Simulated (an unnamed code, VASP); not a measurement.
**Mg3I2 in VASP and in the unnamed code**

The input INCAR:

```
PREC     = Accurate       # precision mode
ENCUT    = 600            # plane-wave cutoff, eV
EDIFF    = 1E-6           # SCF threshold, eV
ISMEAR   = 0              # smearing method
SIGMA    = 0.1            # smearing width, eV
LREAL    = False          # projectors in reciprocal space
LASPH    = True           # aspherical terms in the spheres
NELM     = 80             # most SCF steps
ALGO     = Normal         # electronic algorithm
ISIF     = 3              # what is computed and relaxed
LWAVE    = False          # write WAVECAR
LCHARG   = False          # write CHGCAR
GGA      = PE             # functional
IBRION   = 2              # ionic algorithm
NSW      = 90             # ionic steps
EDIFFG   = -0.04          # ionic threshold
```

Contents of KPOINTS:

```
Automatic mesh
0
Gamma
  3 3 3
```

File POSCAR:

```
Mg3I2
1.0
    3.5705571732      2.0614621451      6.4989502480
   -3.5705571732      2.0614621451      6.4989502480
    0.0000000000     -4.1229242903      6.4989502480
Mg I
6 4
Direct
    0.0562500000      0.4437500000      0.7500000000
    0.7500000000      0.0562500000      0.4437500000
    0.4437500000      0.7500000000      0.0562500000
    0.9437500000      0.5562500000      0.2500000000
    0.2500000000      0.9437500000      0.5562500000
    0.5562500000      0.2500000000      0.9437500000
    0.8521800000      0.8521800000      0.8521800000
    0.6478200000      0.6478200000      0.6478200000
    0.1478200000      0.1478200000      0.1478200000
    0.3521800000      0.3521800000      0.3521800000
```

Input for the unnamed code:

```yaml
crystal:
  lattice:
    - [3.5705571732, 2.0614621451, 6.498950248]
    - [-3.5705571732, 2.0614621451, 6.498950248]
    - [0.0, -4.1229242903, 6.498950248]
  atoms:
    - { symbol: Mg, position: [0.05625, 0.44375, 0.75] }
    - { symbol: Mg, position: [0.75, 0.05625, 0.44375] }
    - { symbol: Mg, position: [0.44375, 0.75, 0.05625] }
    - { symbol: Mg, position: [0.94375, 0.55625, 0.25] }
    - { symbol: Mg, position: [0.25, 0.94375, 0.55625] }
    - { symbol: Mg, position: [0.55625, 0.25, 0.94375] }
    - { symbol: I, position: [0.85218, 0.85218, 0.85218] }
    - { symbol: I, position: [0.64782, 0.64782, 0.64782] }
    - { symbol: I, position: [0.14782, 0.14782, 0.14782] }
    - { symbol: I, position: [0.35218, 0.35218, 0.35218] }
basis:
  ecutwfc: 420
kpoints:
  mp_grid: { grid: [3, 3, 3] }
hamiltonian:
  xc: pbe
scf:
  occupations: { method: gaussian, width: 0.1 }
  lower_state_search: "off"
output:
  forces: true
  stress: true
  eigenvalues: true
relax:
  adjacent_minimum: "off"
  f_tol: 0.04
  max_steps: 70
  cell: { stress_tol: 0.4 }
```

Alike in both runs: task relaxation of cell and atoms; functional PBE; k mesh 3 × 3 × 3; occupations gaussian, width 0.1 eV; no spin polarisation.

|  | VASP | unnamed code |
| --- | --- | --- |
| version | VASP 6.6.1 | unnamed code |
| potentials or method | VASP PAW PBE potentials, release 64 (Mg, I), cutoff 600 eV | scalar-relativistic, plane waves, PAW |
| valence electrons in the cell | 40 | 128 |

The unnamed code gave:

* gap on the k mesh at the Fermi level, each at its own relaxed structure (eV): none
* relaxed volume (Å³/atom): 37.78
* relaxed cell length with the largest relative difference (Å): 8.765

Task: Estimate VASP's values.

Result: gap on the k mesh at the Fermi level, each at its own relaxed structure (eV): none; relaxed volume (Å³/atom): 37.12; relaxed cell length with the largest relative difference (Å): 7.489.

A gap of «none» marks a metal or a gap that the smearing closes. One of these differences is far larger than is usual between the two programs; its cause wasn't traced. VASP's potentials hold 40 valence electrons a cell and the unnamed code's 128, so a difference there can come from the potentials and not from the codes.

Spin-orbit coupling is off throughout. Noted on VASP's run: the volume moved by over 15 %.

Time and hardware:

|  | VASP | unnamed code |
| --- | --- | --- |
| wall time | not given | 141 s |
| run on | 1 core | 1 thread |
| processor | Intel Xeon Platinum 8488C (Sapphire Rapids) | Arm Neoverse V2 |
| launch command | `mpirun -np 1 vasp_std > vasp.out` | `dft run input.yaml --threads 1 --pin off --max-ram 2560MiB --backend cpu --events-out ev --progress --plain --runs-dir out` |

Each time is that of a single run on a shared host, so it is rough. The unnamed code's time covers its whole relaxation, of 13 steps. The unnamed code was a development build. These times show the scale of the cost.
